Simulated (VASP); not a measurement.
**Ir: single point with PBE**

Crystal: Ir.

```
Ir
1.0
     0.00000    2.82216    2.82216
     2.82216    0.00000    2.82216
     2.82216    2.82216    0.00000
Ir
2
Direct
  0.00000 0.00000 0.00000
  0.25000 0.25000 0.25000
```

This isn't the form of Ir at room conditions, which is fcc.

```
Program             : VASP 6.6.1
Task                : single point
Functional          : PBE
Potentials or basis : VASP PAW PBE potentials, release 64 (Ir)
Cutoff              : 520 eV
k mesh              : 34 × 34 × 34
Occupations         : fermi-dirac, width 0.0612256 eV
Spin                : no spin polarisation
```

```
Pressure               : -7.0 GPa
Band gap on the k mesh : zero (bands 9 and 10 overlap by 1.55 eV)
```

Levels at points of the mesh, in eV from the Fermi level:
| k point | band 7 | band 8 | band 9 | band 10 | band 11 | band 12 |
| --- | --- | --- | --- | --- | --- | --- |
| (0.00, 0.00, 0.00) | -1.65 | -1.65 | -1.65 | 0.69 | 0.69 | 10.68 |
| (0.50, 0.00, 0.00) | -1.77 | -0.97 | -0.97 | 0.21 | 0.21 | 1.36 |
| (0.50, 0.50, 0.00) | -2.32 | -2.32 | 0.51 | 0.51 | 1.86 | 1.86 |

Run time: 13 min on 1 thread of Intel(R) Xeon(R) Platinum 8488C (Sapphire Rapids), with other jobs on the host, peak memory 0.71 GiB.

Caveat: the cell stands under tension; spin-orbit coupling is left out, which moves the levels of the heavy elements.
